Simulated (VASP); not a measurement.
# CsDyPt (P-6m2) in VASP: a series of runs

Runs on CsDyPt. Level: PBE. Tasks: relaxation of cell and atoms.

Everything below comes from runs of VASP 6.6.1. Logs are shortened: lines on timing, memory, paths and dates and some standing lists are left out, and cuts for length are marked.

## Step 1: The cell of the first run

It takes space group P-6m2 (No. 187, hexagonal). Conventional cell: a = 4.894 Å, b = 4.894 Å, c = 4.906 Å, α = 90.00°, β = 90.00°, γ = 120.00°. Cs (site symmetry -6m2) has 3 Pt at 2.83 Å and 6 Dy at 3.74 Å within 3.8 Å. Dy (site symmetry -6m2) has 6 Cs at 3.74 Å and 6 Pt at 3.74 Å and 8 Dy at 4.89 to 4.91 Å within 5.0 Å. Within 3.8 Å of Pt (site symmetry -6m2) lie 3 Cs at 2.83 Å and 6 Dy at 3.74 Å.

The cell was generated, and may not be a known phase.

## Step 2: Relaxation of cell and atoms, PBE

INCAR reads:

```
ALGO = Normal
EDIFF = 1E-7
EDIFFG = -0.01
ENCUT = 500
GGA = PE
GGA_COMPAT = False
IBRION = 2
ISIF = 3
ISMEAR = 0
LASPH = True
LCHARG = False
LMAXMIX = 6
LREAL = False
LWAVE = False
NELM = 200
NELMIN = 4
NSW = 100
PREC = Accurate
SIGMA = 0.1
```

KPOINTS reads:

```
k-points
0
Gamma
  12 12 10
```

POSCAR reads:

```
CsDyPt
1.0
    4.8937338700      0.0000000000      0.0000000000
   -2.4468669400      4.2380978500      0.0000000000
    0.0000000000      0.0000000000      4.9059508400
Cs Dy Pt
1 1 1
Direct
    0.3333333300      0.6666666700      0.5000000000
    0.6666666700      0.3333333300      0.0000000000
    0.0000000000      0.0000000000      0.5000000000
```

Potentials or basis: VASP PAW PBE potentials, release 64 (Cs_sv, Dy_3, Pt), 4f in core.

Started as:

```sh
$ cat potpaw_PBE.64/Cs_sv/POTCAR potpaw_PBE.64/Dy_3/POTCAR potpaw_PBE.64/Pt/POTCAR > POTCAR
$ mpirun -np 1 vasp_std > vasp.out
```

OUTCAR:

```text
EDIFF = 1E-7
   EDIFFG = -0.01
   ENCUT = 500
   GGA = PE
   IBRION = 2
   ISIF = 3
   ISMEAR = 0
   LASPH = True
   LREAL = False
   NELM = 200
   NELMIN = 4
   NSW = 100
   PREC = Accurate

 ion  position               nearest neighbor table
   1  0.333  0.667  0.500-   3 2.83   3 2.83   3 2.83
   2  0.667  0.333  0.000-
   3  0.000  0.000  0.500-   1 2.83   1 2.83   1 2.83

  LATTYP: Found a hexagonal cell.
 ALAT       =     4.8937338700
 C/A-ratio  =     1.0024964517

  Lattice vectors:

 A1 = (   4.8937338700,   0.0000000000,   0.0000000000)
 A2 = (  -2.4468669400,   4.2380978500,   0.0000000000)
 A3 = (   0.0000000000,   0.0000000000,   4.9059508400)

Analysis of symmetry for initial positions (statically):
=====================================================================
 Subroutine PRICEL returns:
 Original cell was already a primitive cell.

 Routine SETGRP: Setting up the symmetry group for a
 hexagonal supercell.

 Subroutine GETGRP returns: Found 12 space group operations
 (whereof 12 operations were pure point group operations)
 out of a pool of 24 trial point group operations.

The static configuration has the point symmetry D_3h.

Analysis of symmetry for dynamics (positions and initial velocities):
=====================================================================
 Subroutine PRICEL returns:
 Original cell was already a primitive cell.

 Routine SETGRP: Setting up the symmetry group for a
 hexagonal supercell.

 Subroutine GETGRP returns: Found 12 space group operations
 (whereof 12 operations were pure point group operations)
 out of a pool of 24 trial point group operations.

The dynamic configuration has the point symmetry D_3h.

 Subroutine INISYM returns: Found 12 space group operations
 (whereof 12 operations are pure point group operations),
 and found     1 'primitive' translations

----------------------------------------------------------------------------------------

                                     Primitive cell

  volume of cell :     101.7500

  direct lattice vectors                    reciprocal lattice vectors
     4.893733870  0.000000000  0.000000000     0.204342947  0.117977456  0.000000000
    -2.446866940  4.238097850  0.000000000     0.000000000  0.235954911  0.000000000
     0.000000000  0.000000000  4.905950840     0.000000000  0.000000000  0.203834085

  length of vectors
     4.893733870  4.893733872  4.905950840     0.235954911  0.235954911  0.203834085

  position of ions in fractional coordinates (direct lattice)
     0.333333330  0.666666670  0.500000000
     0.666666670  0.333333330  0.000000000
     0.000000000  0.000000000  0.500000000

  ion indices of the primitive-cell ions
   primitive index   ion index
                 1           1
                 2           2
                 3           3

----------------------------------------------------------------------------------------

 KPOINTS: k-points

Automatic generation of k-mesh.
 Grid dimensions read from file:
 generate k-points for:   12   12   10

 Generating k-lattice:

  Cartesian coordinates                     Fractional coordinates (reciprocal lattice)
     0.017028579  0.009831455  0.000000000     0.083333333 -0.000000000  0.000000000
     0.000000000  0.019662909  0.000000000     0.000000000  0.083333333  0.000000000
     0.000000000  0.000000000  0.020383408     0.000000000  0.000000000  0.100000000

  Length of vectors
     0.019662909  0.019662909  0.020383408

  Shift w.r.t. Gamma in fractional coordinates (k-lattice)
     0.000000000  0.000000000  0.000000000

 Subroutine IBZKPT returns following result:
 ===========================================

 Found    114 irreducible k-points:

 Following reciprocal coordinates:
            Coordinates               Weight
  0.000000  0.000000  0.000000      1.000000
  0.083333  0.000000  0.000000      6.000000
  0.166667  0.000000  0.000000      6.000000
  0.250000  0.000000  0.000000      6.000000
  0.333333  0.000000  0.000000      6.000000
  0.416667 -0.000000  0.000000      6.000000
[... 16 lines left out ...]
  0.250000  0.000000  0.100000     12.000000
  0.333333  0.000000  0.100000     12.000000
 [... further k-points ...]
   k-points           NKPTS =    114   k-points in BZ     NKDIM =    114   number of bands    NBANDS=     18
   number of dos      NEDOS =    301   number of ions     NIONS =      3
   total plane-waves  NPLWV =  46656
   dimension x,y,z NGX =    36 NGY =   36 NGZ =   36
   dimension x,y,z NGXF=    72 NGYF=   72 NGZF=   72
   ions per type =               1   1   1
   NGX,Y,Z   is equivalent  to a cutoff of  12.23, 12.23, 12.20 a.u.
   NGXF,Y,Z  is equivalent  to a cutoff of  24.46, 24.46, 24.40 a.u.
 SYSTEM =  unknown system
   PREC   = accura    normal or accurate (medium, high low for compatibility)
   ISTART =      0    job   : 0-new  1-cont  2-samecut
   ICHARG =      2    charge: 1-file 2-atom 10-const
   ISPIN  =      1    spin polarized calculation?
   LNONCOLLINEAR =      F non collinear calculations
   LSORBIT =      F    spin-orbit coupling
   LASPH  =      T    aspherical Exc in radial PAW
   ENCUT  =  500.0 eV  36.75 Ry    6.06 a.u.   8.92  8.92  8.94*2*pi/ulx,y,z
   NELM   =    200;   NELMIN=  4; NELMDL= -5     # of ELM steps
   EDIFF  = 0.1E-06   stopping-criterion for ELM
   LREAL  =      F    real-space projection
   EDIFFG = -.1E-01   stopping-criterion for IOM
   NSW    =    100    number of steps for IOM
   IBRION =      2    ionic relax: 0-MD 1-quasi-New 2-CG
   NFREE  =      1    steps in history (QN), initial steepest desc. (CG)
   ISIF   =      3    stress and relaxation
   ISYM   =      2    0-nonsym 1-usesym 2-fastsym
   POTIM  = 0.5000    time-step for ionic-motion
   TEBEG  =    0.0;   TEEND  =   0.0 temperature during run
   PSTRESS=    0.0 pullay stress
   NELECT =      28.0000    total number of electrons
   NUPDOWN=      -1.0000    fix difference up-down
   EMIN   =  10.00;   EMAX   =-10.00  energy-range for DOS
   EFERMI =   0.00;   METHOD = LEGACY
   ISMEAR =     0;   SIGMA  =   0.10  broadening in eV -4-tet -1-fermi 0-gaus
   EFERMI_NEDOS =   21; number of points for ismear=-14 and -15
   IALGO  =     38    algorithm
   IMIX   =      4    mixing-type and parameters
     AMIX     =   0.40;   BMIX     =  1.00
     AMIX_MAG =   1.60;   BMIX_MAG =  1.00
  volume/ion in A,a.u.               =      33.92       228.88
  Fermi-wavevector in a.u.,A,eV,Ry     =   1.064836  2.012248 15.427312  1.133875
  Thomas-Fermi vector in A             =   2.200368
   LORBIT       =      0    0 simple, 1 ext, 2 COOP (PROOUT), +10 PAW based schemes
   GGA     = PE    functional components
   LHFCALC =     F    Hartree Fock is set to
   AEXX    =    0.0000 exact exchange contribution
   IVDW    =     0    specifies the selected vdW correction
   LEPSILON=     F    determine dielectric tensor
   LRPA    =     F    only Hartree local field effects (RPA)
 conjugate gradient relaxation of ions
 non-spin polarized calculation
 Gauss-broadening in eV      SIGMA  =   0.10
  energy-cutoff  :      500.00
  volume of cell :      101.75
 maximum number of plane-waves:      2622
 NGX is ok and might be reduce to    36

--------------------------------------- Ionic step        1  -------------------------------------------

 number of electron      27.9999998 magnetization

 Free energy of the ion-electron system (eV)
  ---------------------------------------------------
  ext. energy  EPLUGINS =         0.00000000
  ---------------------------------------------------
  free energy    TOTEN  =        -8.86196341 eV

  energy without entropy =       -8.85517685  energy(sigma->0) =       -8.85857013

------------------------ aborting loop because EDIFF is reached ----------------------------------------

  FORCE on cell =-STRESS in cart. coord.  units (eV):
  Direction    XX          YY          ZZ          XY          YZ          ZX
  --------------------------------------------------------------------------------------
  -------------------------------------------------------------------------------------
  Total        0.8683355      0.8683355     -3.1177436     -0.0000000      0.0000000      0.0000000
  in kB       13.6729946     13.6729946    -49.0926488     -0.0000000      0.0000000      0.0000000
  external PRESSURE =      -7.2488865 kB  Pullay stress =       0.0000000 kB
[... 24 lines left out ...]
--------------------------------------- Ionic step        2  -------------------------------------------

 number of electron      28.0000004 magnetization

 E-fermi :   3.8656     XC(G=0):  -9.4898

 val. band max:        3.8631304599   @ k =   0.1667   0.1667   0.1000
 cond. band min:       3.8819530346   @ k =   0.1667   0.0833   0.0000
 fundamental gap:      0.0188225747
 Fermi energy:         3.8655939854

 k-point     1 :       0.0000    0.0000    0.0000
  band No.  band energies     occupation
      1     -21.4080      2.00000
      2     -21.3184      2.00000
      3     -21.3184      2.00000
      4     -18.3974      2.00000
      5      -5.7261      2.00000
      6      -5.7261      2.00000
[... 481 lines left out ...]
      5      -6.0859      2.00000
      6      -5.6477      2.00000
[... 10 lines left out ...]
     17       4.9944      0.00000
     18       5.4383      0.00000

 [... further k-points ...]

------------------------ aborting loop because EDIFF is reached ----------------------------------------

  FORCE on cell =-STRESS in cart. coord.  units (eV):
  Direction    XX          YY          ZZ          XY          YZ          ZX
  --------------------------------------------------------------------------------------
  -------------------------------------------------------------------------------------
  Total        0.7119713      0.7119713     -2.9521591     -0.0000000      0.0000000      0.0000000
  in kB       11.4797506     11.4797506    -47.6003002     -0.0000000      0.0000000      0.0000000
  external PRESSURE =      -8.2135997 kB  Pullay stress =       0.0000000 kB
[... 55 lines left out ...]
  FREE ENERGIE OF THE ION-ELECTRON SYSTEM (eV)
  ---------------------------------------------------
  free  energy   TOTEN  =        -9.6423788138 eV

  energy  without entropy=       -9.6255010134  energy(sigma->0) =       -9.63393991

 E-fermi :   4.6881     XC(G=0):  -9.9995

 val. band max:        4.6837693770   @ k =   0.0833   0.0000   0.4000
 cond. band min:       4.6886343215   @ k =   0.3333   0.3333   0.4000
 fundamental gap:      0.0048649445
 Fermi energy:         4.6880716573

 k-point     1 :       0.0000    0.0000    0.0000
  band No.  band energies     occupation
      1     -20.1690      2.00000
      2     -20.1690      2.00000
      3     -19.9138      2.00000
      4     -18.0389      2.00000
      5      -5.2641      2.00000
      6      -5.2641      2.00000
[... 481 lines left out ...]
      5      -5.5375      2.00000
      6      -5.1922      2.00000
[... 10 lines left out ...]
     17       6.3088      0.00000
     18       6.7536      0.00000

 [... further k-points ...]

[... ionic steps 4 to 10 ...]

--------------------------------------- Ionic step       11  -------------------------------------------

 number of electron      27.9999999 magnetization

------------------------ aborting loop because EDIFF is reached ----------------------------------------
[... 69 lines left out ...]
--------------------------------------- Ionic step       13  -------------------------------------------

 number of electron      28.0000000 magnetization

 Free energy of the ion-electron system (eV)
  ---------------------------------------------------
  ext. energy  EPLUGINS =         0.00000000
  ---------------------------------------------------
  free energy    TOTEN  =        -9.90841311 eV

  energy without entropy =       -9.89226352  energy(sigma->0) =       -9.90033832

 E-fermi :   5.2323     XC(G=0): -10.3155

 val. band max:        5.2000599643   @ k =   0.0833   0.0833   0.3000
 cond. band min:       5.2379627751   @ k =   0.1667   0.1667   0.4000
 fundamental gap:      0.0379028108
 Fermi energy:         5.2323224771

 k-point     1 :       0.0000    0.0000    0.0000
  band No.  band energies     occupation
      1     -19.3445      2.00000
      2     -19.3445      2.00000
      3     -18.8155      2.00000
      4     -17.9894      2.00000
      5      -5.1283      2.00000
      6      -5.1283      2.00000
[... 481 lines left out ...]
      5      -5.3226      2.00000
      6      -5.0350      2.00000
[... 10 lines left out ...]
     17       7.0488      0.00000
     18       7.7053      0.00000

 [... further k-points ...]

------------------------ aborting loop because EDIFF is reached ----------------------------------------

  FORCE on cell =-STRESS in cart. coord.  units (eV):
  Direction    XX          YY          ZZ          XY          YZ          ZX
  --------------------------------------------------------------------------------------
  -------------------------------------------------------------------------------------
  Total       -0.0113250     -0.0113250     -0.0127785      0.0000000      0.0000000     -0.0000000
  in kB       -0.2159855     -0.2159855     -0.2437069      0.0000000      0.0000000     -0.0000000
  external PRESSURE =      -0.2252259 kB  Pullay stress =       0.0000000 kB
[... 18 lines left out ...]
  FREE ENERGIE OF THE ION-ELECTRON SYSTEM (eV)
  ---------------------------------------------------
  free  energy   TOTEN  =        -9.9084131133 eV

  energy  without entropy=       -9.8922635231  energy(sigma->0) =       -9.90033832

 reached required accuracy - stopping structural energy minimisation
```

Run time: 36 min. Hardware: 1 thread of Intel Xeon 6975P-C (Granite Rapids), shared host; peak memory 0.4 GiB.

What came out:

```yaml
Free_energy: -9.9084 eV
Relaxed_volume: 28.00 Å³/atom
Relaxed_cell: a = 5.356 Å, b = 5.356 Å, c = 3.381 Å, α = 90.00°, β = 90.00°, γ = 120.00°
Space_group_after_relaxing_to_0.1_Å: P-6m2 (No. 187)
Pressure_after_relaxing: 0.0 GPa
Band_gap_on_the_k_mesh: zero (bands 14 and 15 overlap by 0.51 eV)
```

Final structure:
```cif
data_structure
_symmetry_space_group_name_H-M 'P 1'
_symmetry_Int_Tables_number 1
_cell_length_a 5.3565
_cell_length_b 5.3565
_cell_length_c 3.3809
_cell_angle_alpha 90.000
_cell_angle_beta 90.000
_cell_angle_gamma 120.000
_cell_volume 84.01
loop_
_atom_site_label
_atom_site_type_symbol
_atom_site_fract_x
_atom_site_fract_y
_atom_site_fract_z
_atom_site_occupancy
Cs1 Cs 0.33333 0.66667 0.50000 1
Dy1 Dy 0.66667 0.33333 0.00000 1
Pt1 Pt 0.00000 0.00000 0.50000 1
```

Caveat: the volume moved by over 15 % at a fixed basis, so the end points are rough; spin-orbit coupling is left out, which moves the levels of the heavy elements; the 4f electrons are frozen in the core, so they carry no moment and show no levels.

## Step 3: Relaxation of cell and atoms, PBE

This run uses another cell than the first one, of 27.64 Å³/atom.

INCAR reads:

```
PREC     = Accurate       # precision mode
ENCUT    = 500            # plane-wave cutoff, eV
EDIFF    = 1E-7           # SCF threshold, eV
ISMEAR   = 0              # smearing method
SIGMA    = 0.1            # smearing width, eV
LREAL    = F              # projectors in reciprocal space
LASPH    = T              # aspherical terms in the spheres
NELM     = 200            # most SCF steps
ALGO     = Normal         # electronic algorithm
ISIF     = 3              # what is computed and relaxed
LWAVE    = F              # write WAVECAR
LCHARG   = F              # write CHGCAR
GGA      = PE             # functional
IBRION   = 2              # ionic algorithm
NSW      = 100            # ionic steps
EDIFFG   = -0.01          # ionic threshold
GGA_COMPAT= F            
NELMIN   = 4            
LMAXMIX  = 6              # l up to which the mixer works
```

KPOINTS reads:

```
Automatic mesh
0
Gamma
  12 12 14
```

POSCAR reads:

```
CsDyPt
1.0
    5.3296207201      0.0000000031      0.0000000000
   -2.6648103628      4.6155869346      0.0000000000
    0.0000000000      0.0000000000      3.3703292335
Cs Dy Pt
1 1 1
Direct
    0.3333333333      0.6666666667      0.5000000000
    0.6666666667      0.3333333333      0.0000000000
    0.0000000000      0.0000000000      0.5000000000
```

Potentials or basis: VASP PAW PBE potentials, release 64 (Cs_sv, Dy_3, Pt), 4f in core.

Started as:

```sh
$ cat potpaw_PBE.64/Cs_sv/POTCAR potpaw_PBE.64/Dy_3/POTCAR potpaw_PBE.64/Pt/POTCAR > POTCAR
$ mpirun -np 1 vasp_std > vasp.out
```

It took 7.5 min on 1 thread of Intel Xeon 6975P-C (Granite Rapids), shared host; peak memory 0.41 GiB.

The run converged. Its results:

```yaml
Free_energy: -9.9070 eV
Relaxed_volume: 28.01 Å³/atom
Relaxed_cell: a = 5.357 Å, b = 5.357 Å, c = 3.381 Å, α = 90.00°, β = 90.00°, γ = 120.00°
Space_group_after_relaxing_to_0.1_Å: P-6m2 (No. 187)
Energy_gained_by_relaxing: 0.7 meV/atom
Ionic_steps: 2
Pressure_after_relaxing: 0.0 GPa
Band_gap_on_the_k_mesh: zero (bands 14 and 15 overlap by 0.57 eV)
```

The path:
```csv
step,energy change (eV),largest force (eV/Å),pressure (GPa),volume (Å³)
1,0.0000,0.0000,0.54,82.91
2,-0.0020,0.0000,0.00,84.03
```

Final structure:
```
CELL_PARAMETERS angstrom
5.35708 0.00000 0.00000
-2.67854 4.63937 0.00000
0.00000 0.00000 3.38110
ATOMIC_POSITIONS crystal
Cs 0.33333 0.66667 0.50000
Dy 0.66667 0.33333 0.00000
Pt 0.00000 0.00000 0.50000
```

Levels at points of the mesh, in eV from the Fermi level:
| k point | band 11 | band 12 | band 13 | band 14 | band 15 | band 16 | band 17 | band 18 |
| --- | --- | --- | --- | --- | --- | --- | --- | --- |
| (0.00, 0.00, 0.00) | -2.28 | -1.91 | -1.91 | -0.61 | 0.07 | 0.07 | 1.58 | 2.36 |
| (0.50, 0.00, 0.00) | -2.27 | -1.96 | -1.82 | -1.55 | 0.02 | 0.39 | 1.49 | 2.74 |
| (0.00, 0.00, 0.50) | -2.35 | -2.35 | -0.54 | -0.33 | -0.33 | 0.07 | 0.48 | 0.48 |
| (0.50, 0.00, 0.50) | -2.74 | -2.36 | -1.13 | -0.37 | 0.69 | 0.85 | 1.26 | 1.85 |

Caveat: spin-orbit coupling is left out, which moves the levels of the heavy elements; the 4f electrons are frozen in the core, so they carry no moment and show no levels. Spin polarisation is off, so any magnetic state and its effect on volume and gap are missing.

The gap in the log of VASP goes by the Fermi energy; the results here count the filled bands.